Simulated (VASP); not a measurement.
# AlGa3N4 (Pm) in VASP: a series of runs, part 2 of 3

VASP 6.6.1. The steps go on from the part before.

### 3 Single point, PBEsol (the distance across one plane changed)

The input, INCAR:

```
PREC = Accurate ; ENCUT = 520
EDIFF = 1E-7 ; ISMEAR = 0
SIGMA = 0.05 ; LREAL = Auto
LASPH = T ; NELM = 60
ALGO = Normal ; ISIF = 2
LWAVE = F ; LCHARG = F
GGA = PS ; NBANDS = 76
```

The input, KPOINTS:

```
regular mesh
0
Gamma
  8 5 3
```

The input, POSCAR:

```
AlGa3N4
1.0
    0.0000000000     -3.1649847989      0.0000000000
    0.0035856878      0.0000000000     -5.4784941327
   10.1347024234      0.0000000000      0.0001448338
Al Ga N
2 6 8
Direct
    0.5000000000      0.3326275528      0.8581678936
    0.5000000000      0.3326363172      0.3507675761
    0.5000000000      0.6650787563      0.0963130552
    0.5000000000      0.6650699918      0.6037133726
    0.0000000000      0.1684413370      0.0962677353
    0.0000000000      0.1684325726      0.6036680527
    0.0000000000      0.8338134188      0.3503912671
    0.0000000000      0.8338046544      0.8577915846
    0.5000000000      0.6598867177      0.9185816802
    0.5000000000      0.6598954821      0.4111813627
    0.0000000000      0.1736080919      0.9175553239
    0.0000000000      0.1736168563      0.4101550065
    0.0000000000      0.8337809858      0.1578743813
    0.0000000000      0.8337722214      0.6652746988
    0.5000000000      0.3327006730      0.1633485749
    0.5000000000      0.3326919086      0.6707488923
```

Potentials or basis: VASP PAW PBE potentials, release 64 (Al, Ga_d, N).

Command:

```
> cat potpaw_PBE.64/Al/POTCAR potpaw_PBE.64/Ga_d/POTCAR potpaw_PBE.64/N/POTCAR > POTCAR
> mpirun -np 1 vasp_std > vasp.out
```

OUTCAR:

```text
PREC = Accurate
   ENCUT = 520
   EDIFF = 1E-7
   ISMEAR = 0
   LREAL = Auto
   LASPH = T
   NELM = 60
   ISIF = 2
   GGA = PS

 ion  position               nearest neighbor table
   1  0.500  0.333  0.858-   9 1.89  16 1.90  11 1.90  11 1.90   5 3.02   5 3.02   3 3.02
   2  0.500  0.333  0.351-  10 1.89  15 1.90  12 1.90  12 1.90
   3  0.500  0.665  0.096-   9 1.80  13 1.94  13 1.94  15 1.94   1 3.02
   4  0.500  0.665  0.604-  14 1.94  14 1.94  16 1.94  10 1.95
   5  0.000  0.168  0.096-  11 1.81  13 1.94  15 1.94  15 1.94   1 3.02   1 3.02
   6  0.000  0.168  0.604-  14 1.94  16 1.94  16 1.94  12 1.96
   7  0.000  0.834  0.350-  10 1.95  10 1.95  13 1.95  12 1.96
   8  0.000  0.834  0.858-   9 1.95   9 1.95  14 1.95  11 1.96
   9  0.500  0.660  0.919-   3 1.80   1 1.89   8 1.95   8 1.95
  10  0.500  0.660  0.411-   2 1.89   7 1.95   7 1.95   4 1.95
  11  0.000  0.174  0.918-   5 1.81   1 1.90   1 1.90   8 1.96
  12  0.000  0.174  0.410-   2 1.90   2 1.90   7 1.96   6 1.96
  13  0.000  0.834  0.158-   3 1.94   3 1.94   5 1.94   7 1.95
  14  0.000  0.834  0.665-   4 1.94   4 1.94   6 1.94   8 1.95
  15  0.500  0.333  0.163-   2 1.90   3 1.94   5 1.94   5 1.94
  16  0.500  0.333  0.671-   1 1.90   4 1.94   6 1.94   6 1.94

  LATTYP: Found a simple monoclinic cell.
 ALAT       =     5.4784953061
 B/A-ratio  =     0.5777105979
 C/A-ratio  =     1.8499061984
 COS(beta)  =    -0.0006402114

  Lattice vectors:

 A1 = (   0.0035856878,   0.0000000000,  -5.4784941327)
 A2 = (   0.0000000000,  -3.1649847989,   0.0000000000)
 A3 = ( -10.1347024234,   0.0000000000,  -0.0001448338)

Analysis of symmetry for initial positions (statically):
=====================================================================
 Subroutine PRICEL returns:
 Original cell was already a primitive cell.

 Routine SETGRP: Setting up the symmetry group for a
 simple monoclinic supercell.

 Subroutine GETGRP returns: Found  2 space group operations
 (whereof  2 operations were pure point group operations)
 out of a pool of  4 trial point group operations.

The static configuration has the point symmetry C_1h.

Analysis of symmetry for dynamics (positions and initial velocities):
=====================================================================
 Subroutine PRICEL returns:
 Original cell was already a primitive cell.

 Routine SETGRP: Setting up the symmetry group for a
 simple monoclinic supercell.

 Subroutine GETGRP returns: Found  2 space group operations
 (whereof  2 operations were pure point group operations)
 out of a pool of  4 trial point group operations.

The dynamic configuration has the point symmetry C_1h.

 Subroutine INISYM returns: Found  2 space group operations
 (whereof  2 operations are pure point group operations),
 and found     1 'primitive' translations

----------------------------------------------------------------------------------------

                                     Primitive cell

  volume of cell :     175.7292

  direct lattice vectors                    reciprocal lattice vectors
     0.000000000 -3.164984799  0.000000000     0.000000000 -0.315957284  0.000000000
     0.003585688  0.000000000 -5.478494133     0.000002609  0.000000000 -0.182531909
    10.134702423  0.000000000  0.000144834     0.098670878  0.000000000  0.000064580

  length of vectors
[... 91 lines left out ...]
 [... further k-points ...]
   k-points           NKPTS =     40   k-points in BZ     NKDIM =     40   number of bands    NBANDS=     76
   number of dos      NEDOS =    301   number of ions     NIONS =     16
   total plane-waves  NPLWV =  80640
   dimension x,y,z NGX =    24 NGY =   42 NGZ =   80
   dimension x,y,z NGXF=    48 NGYF=   84 NGZF=  160
   ions per type =               2   6   8
   NGX,Y,Z   is equivalent  to a cutoff of  12.61, 12.74, 13.12 a.u.
   NGXF,Y,Z  is equivalent  to a cutoff of  25.21, 25.49, 26.25 a.u.
 SYSTEM =  unknown system
   PREC   = accura    normal or accurate (medium, high low for compatibility)
   ISTART =      0    job   : 0-new  1-cont  2-samecut
   ICHARG =      2    charge: 1-file 2-atom 10-const
   ISPIN  =      1    spin polarized calculation?
   LNONCOLLINEAR =      F non collinear calculations
   LSORBIT =      F    spin-orbit coupling
   LASPH  =      T    aspherical Exc in radial PAW
   ENCUT  =  520.0 eV  38.22 Ry    6.18 a.u.   5.88 10.19 18.84*2*pi/ulx,y,z
   NELM   =     60;   NELMIN=  2; NELMDL= -5     # of ELM steps
   EDIFF  = 0.1E-06   stopping-criterion for ELM
   LREAL  =      T    real-space projection
   EDIFFG = 0.1E-05   stopping-criterion for IOM
   NSW    =      0    number of steps for IOM
   IBRION =     -1    ionic relax: 0-MD 1-quasi-New 2-CG
   NFREE  =      0    steps in history (QN), initial steepest desc. (CG)
   ISIF   =      2    stress and relaxation
   ISYM   =      2    0-nonsym 1-usesym 2-fastsym
   POTIM  = 0.5000    time-step for ionic-motion
   TEBEG  =    0.0;   TEEND  =   0.0 temperature during run
   PSTRESS=    0.0 pullay stress
   NELECT =     124.0000    total number of electrons
   NUPDOWN=      -1.0000    fix difference up-down
   EMIN   =  10.00;   EMAX   =-10.00  energy-range for DOS
   EFERMI =   0.00;   METHOD = LEGACY
   ISMEAR =     0;   SIGMA  =   0.05  broadening in eV -4-tet -1-fermi 0-gaus
   EFERMI_NEDOS =   21; number of points for ismear=-14 and -15
   IALGO  =     38    algorithm
   IMIX   =      4    mixing-type and parameters
     AMIX     =   0.40;   BMIX     =  1.00
     AMIX_MAG =   1.60;   BMIX_MAG =  1.00
  volume/ion in A,a.u.               =      10.98        74.12
  Fermi-wavevector in a.u.,A,eV,Ry     =   1.457474  2.754226 28.901905  2.124230
  Thomas-Fermi vector in A             =   2.574271
   LORBIT       =      0    0 simple, 1 ext, 2 COOP (PROOUT), +10 PAW based schemes
   GGA     = PS    functional components
   LHFCALC =     F    Hartree Fock is set to
   AEXX    =    0.0000 exact exchange contribution
   IVDW    =     0    specifies the selected vdW correction
   LEPSILON=     F    determine dielectric tensor
   LRPA    =     F    only Hartree local field effects (RPA)
 non-spin polarized calculation
 Gauss-broadening in eV      SIGMA  =   0.05
  energy-cutoff  :      520.00
  volume of cell :      175.73
 maximum number of plane-waves:      4762
 NGX is ok and might be reduce to    24

 number of electron     123.9999937 magnetization

 Free energy of the ion-electron system (eV)
  ---------------------------------------------------
  ext. energy  EPLUGINS =         0.00000000
  ---------------------------------------------------
  free energy    TOTEN  =      -109.68271433 eV

  energy without entropy =     -109.68271433  energy(sigma->0) =     -109.68271433

 E-fermi :   5.8967     XC(G=0): -11.8078

 val. band max:        5.6816282753   @ k =   0.0000   0.0000   0.0000
 cond. band min:       8.0830453558   @ k =   0.0000   0.0000   0.0000
 fundamental gap:      2.4014170805
 Fermi energy:         5.8967242945

 k-point     1 :       0.0000    0.0000    0.0000
  band No.  band energies     occupation
      1     -10.4937      2.00000
      2      -9.7633      2.00000
      3      -9.6095      2.00000
      4      -9.4433      2.00000
      5      -9.2279      2.00000
      6      -9.0916      2.00000
[... 1837 lines left out ...]
     73      13.1752      0.00000
     74      13.4505      0.00000

 [... further k-points ...]

 [bands above 74 left out]

------------------------ aborting loop because EDIFF is reached ----------------------------------------

  FORCE on cell =-STRESS in cart. coord.  units (eV):
  Direction    XX          YY          ZZ          XY          YZ          ZX
  --------------------------------------------------------------------------------------
  -------------------------------------------------------------------------------------
  Total       10.3609525      0.5671402      0.5569720      0.0000000      0.0000000     -0.0080720
  in kB       94.4640218      5.1707931      5.0780867      0.0000000      0.0000000     -0.0735952
  external PRESSURE =      34.9043005 kB  Pullay stress =       0.0000000 kB

 VOLUME and BASIS-vectors are now :
 -----------------------------------------------------------------------------
  energy-cutoff  :      520.00
  volume of cell :      175.73
      direct lattice vectors                 reciprocal lattice vectors
     0.000000000 -3.164984799  0.000000000     0.000000000 -0.315957284  0.000000000
     0.003585688  0.000000000 -5.478494133     0.000002609  0.000000000 -0.182531909
    10.134702423  0.000000000  0.000144834     0.098670878  0.000000000  0.000064580

 POSITION                                       TOTAL-FORCE (eV/Angst)
 -----------------------------------------------------------------------------------
      8.69847     -1.58249     -1.82217        -0.448293      0.000000     -0.005548
      3.55612     -1.58249     -1.82230        -0.157186      0.000000      0.001894
      0.97849     -1.58249     -3.64362         2.634034      0.000000     -0.033571
      6.12084     -1.58249     -3.64349        -0.153435      0.000000      0.013064
      0.97625      0.00000     -0.92279         2.514508      0.000000      0.035033
      6.11860      0.00000     -0.92267        -0.148844      0.000000     -0.012516
[... 8 lines left out ...]
      1.65668     -1.58249     -1.82268         0.283372      0.000000      0.003390
      6.79903     -1.58249     -1.82255         0.146768      0.000000      0.000530
 -----------------------------------------------------------------------------------
    total drift:                                0.003532     -0.000000      0.005865

  FREE ENERGIE OF THE ION-ELECTRON SYSTEM (eV)
  ---------------------------------------------------
  free  energy   TOTEN  =      -109.6827143273 eV

  energy  without entropy=     -109.6827143273  energy(sigma->0) =     -109.68271433
```

Wall time 19 min (1 thread of Intel Xeon Platinum 8375C at 2.90GHz (Ice Lake), shared host); peak memory 0.47 GiB.

What came out:

| Property | Result |
| --- | --- |
| Free energy | -109.6827 eV |
| Pressure | 3.5 GPa |
| Largest force | 2.634 eV/Å |
| Band gap on the k mesh | 2.40 eV |

Forces in eV/Å, atoms in the order of the input:
```
Al  -0.448  0.000 -0.006
Al  -0.157  0.000  0.002
Ga   2.634  0.000 -0.034
Ga  -0.153  0.000  0.013
Ga   2.515  0.000  0.035
Ga  -0.149  0.000 -0.013
Ga  -0.170  0.000  0.001
Ga  -0.502  0.000  0.009
N   -2.466  0.000  0.029
N    0.156  0.000 -0.009
N   -2.335  0.000 -0.029
N    0.157  0.000  0.006
N    0.325  0.000 -0.006
N    0.164  0.000 -0.004
N    0.283  0.000  0.003
N    0.147  0.000  0.001
```

Stress tensor (GPa, compression positive):
```
 9.45  0.00 -0.01
 0.00  0.52  0.00
-0.01  0.00  0.51
```

Caveat: the cell differs from its parent crystal (the distance across one plane changed); the stress differs along the axes, from 1 to 9 GPa; the PAW data sets were made with another functional, which shifts forces and pressure a little.

### 4 Single point, PBEsol (the distance across one plane changed)

The input, INCAR:

```
PREC = Accurate
ENCUT = 520
EDIFF = 1E-6
ISMEAR = 0
SIGMA = 0.05
LREAL = Auto
LASPH = T
NELM = 60
ALGO = Normal
ISIF = 2
LWAVE = F
LCHARG = T
GGA = PS
LELF = T
LVHAR = T
NBANDS = 76
```

The input, KPOINTS:

```
Automatic mesh
0
Gamma
  8 5 3
```

The input, POSCAR:

```
AlGa3N4
1.0
    0.0000000000     -3.1649847989      0.0000000000
    0.0035856878      0.0000000000     -5.4784941327
   10.5347023378      0.0000000000      0.0004066347
Al Ga N
2 6 8
Direct
    0.5000000000      0.3326661435      0.8255834682
    0.5000000000      0.3326520908      0.3374490169
    0.5000000000      0.6650830873      0.0926560720
    0.5000000000      0.6650971401      0.5807905233
    0.0000000000      0.1684456661      0.0926124729
    0.0000000000      0.1684597188      0.5807469242
    0.0000000000      0.8338291755      0.3370869963
    0.0000000000      0.8338432282      0.8252214476
    0.5000000000      0.6599280251      0.8837033581
    0.5000000000      0.6599139724      0.3955689068
    0.0000000000      0.1736493532      0.8827159723
    0.0000000000      0.1736353005      0.3945815210
    0.0000000000      0.8337880852      0.1518799296
    0.0000000000      0.8338021380      0.6400143809
    0.5000000000      0.3327080186      0.1571462694
    0.5000000000      0.3327220714      0.6452807207
```

Command:

```
> cat potpaw_PBE.64/Al/POTCAR potpaw_PBE.64/Ga_d/POTCAR potpaw_PBE.64/N/POTCAR > POTCAR
> mpirun -np 1 vasp_std > vasp.out
```

It took 16 min on 1 thread of Intel Xeon Platinum 8375C at 2.90GHz (Ice Lake), shared host; peak memory 0.48 GiB.

Results (log left out):

```
Free energy            : -109.4894 eV
Pressure               : -3.1 GPa
Largest force          : 1.639 eV/Å
Band gap on the k mesh : 1.94 eV
```

Forces in eV/Å, atoms in the order of the input:
```
Al   0.689  0.000  0.016
Al   0.271  0.000  0.000
Ga  -1.638  0.000  0.014
Ga   0.278  0.000 -0.019
Ga  -1.554  0.000 -0.013
Ga   0.279  0.000  0.021
Ga   0.266  0.000  0.003
Ga   0.695  0.000 -0.008
N    1.363  0.000 -0.036
N   -0.258  0.000 -0.008
N    1.257  0.000  0.032
N   -0.260  0.000  0.005
N   -0.408  0.000  0.005
N   -0.293  0.000  0.003
N   -0.394  0.000 -0.008
N   -0.292  0.000 -0.006
```

Stress tensor (GPa, compression positive):
```
-7.56  0.00 -0.01
 0.00 -0.81  0.00
-0.01  0.00 -0.82
```

Levels at points of the mesh, in eV from the valence-band top:
```
           k point  band 60  band 61  band 62  band 63  band 64  band 65
(0.00, 0.00, 0.00)    -0.26    -0.06     0.00     1.94     3.96     4.16
(0.50, 0.00, 0.00)    -1.61    -1.37    -1.33     4.77     5.01     5.50
```

Caveat: the cell differs from its parent crystal (the distance across one plane changed); the stress differs along the axes, from -8 to -1 GPa; the PAW data sets were made with another functional, which shifts forces and pressure a little.

(Continued in part 3 of 3.)

The gap in the log of VASP goes by the Fermi energy; the results here count the filled bands.